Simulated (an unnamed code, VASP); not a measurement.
# Ge: VASP beside the unnamed code

The input INCAR:

```
SYSTEM = Ge
  PREC = Accurate
  ENCUT = 520
  EDIFF = 1E-6
  ISMEAR = 0
  SIGMA = 0.1
  LREAL = .FALSE.
  LASPH = .TRUE.
  NELM = 100
  ALGO = Normal
  ISIF = 2
  LWAVE = .FALSE.
  LCHARG = .FALSE.
  LDIPOL = .TRUE.
  IDIPOL = 3
  DIPOL = 0.5 0.5 0.500
  GGA = PE
  IVDW = 12
  NBANDS = 21
```

The input KPOINTS:

```
Automatic mesh
0
G
  12 12 1
  0 0 0
```

Contents of POSCAR:

```
Ge
1.0
    4.1590000000      0.0000000000      0.0000000000
   -2.0795000000      3.6017996543      0.0000000000
    0.0000000000      0.0000000000     28.0000000000
Ge
2
Direct
    0.3333333333      0.6666666667      0.5157142857
    0.6666666667      0.3333333333      0.4842857143
```

Input for the unnamed code:

```yaml
crystal:
  lattice:
    - [4.159, 0.0, 0.0]
    - [-2.0795, 3.6017996543, 0.0]
    - [0.0, 0.0, 28.0]
  atoms:
    - { symbol: Ge, position: [0.3333333333, 0.6666666667, 0.5157142857] }
    - { symbol: Ge, position: [0.6666666667, 0.3333333333, 0.4842857143] }
  periodic: [true, true, false]
basis:
  ecutwfc: 420
kpoints:
  mp_grid: { grid: [12, 12, 1] }
hamiltonian:
  xc: pbe
  pseudopotentials: { kind: paw, paw: { folder: soft_1 } }
  dispersion: d3bj
scf:
  occupations: { method: gaussian, width: 0.1 }
output:
  forces: true
  stress: true
  eigenvalues: true
  write_density: true
  write_potential: true
  elf: true
  volumetric_format: npy
```

Alike in both runs: task single point; functional PBE; dispersion D3(BJ); k mesh 12 × 12 × 1; occupations gaussian, width 0.1 eV; no spin polarisation.

|  | VASP | unnamed code |
| --- | --- | --- |
| version | VASP 6.6.1 | unnamed code |
| potentials or method | VASP PAW PBE potentials, release 64 (Ge_d) | scalar-relativistic, plane waves, PAW |
| plane-wave cutoff (eV) | 520 | 420 |
| valence electrons in the cell | 28 | 28 |

```csv
,VASP,unnamed code,unnamed code less VASP
gap on the k mesh at the Fermi level (eV),none,none,-
rms of the force components (eV/Å),0.540,0.540,+0.0005
```

Atom by atom the forces differ by 0.001 eV/Å (rms over components). A gap of «none» marks a metal or a gap that the smearing closes. The unnamed code's warnings: xc potential rough in thin density.

Cost of the runs:

- unnamed code: 22 s of wall time on 1 thread of an Arm Neoverse N1, started by `dft run input.yaml --threads 1 --pin off --max-ram 3072MiB --backend cpu --events-out ev --progress --plain --runs-dir out`.

Each run was timed once on a host shared with other jobs, which can slow it. A time includes anything else that the run computed. The unnamed code was a development build. These times show the scale of the cost.
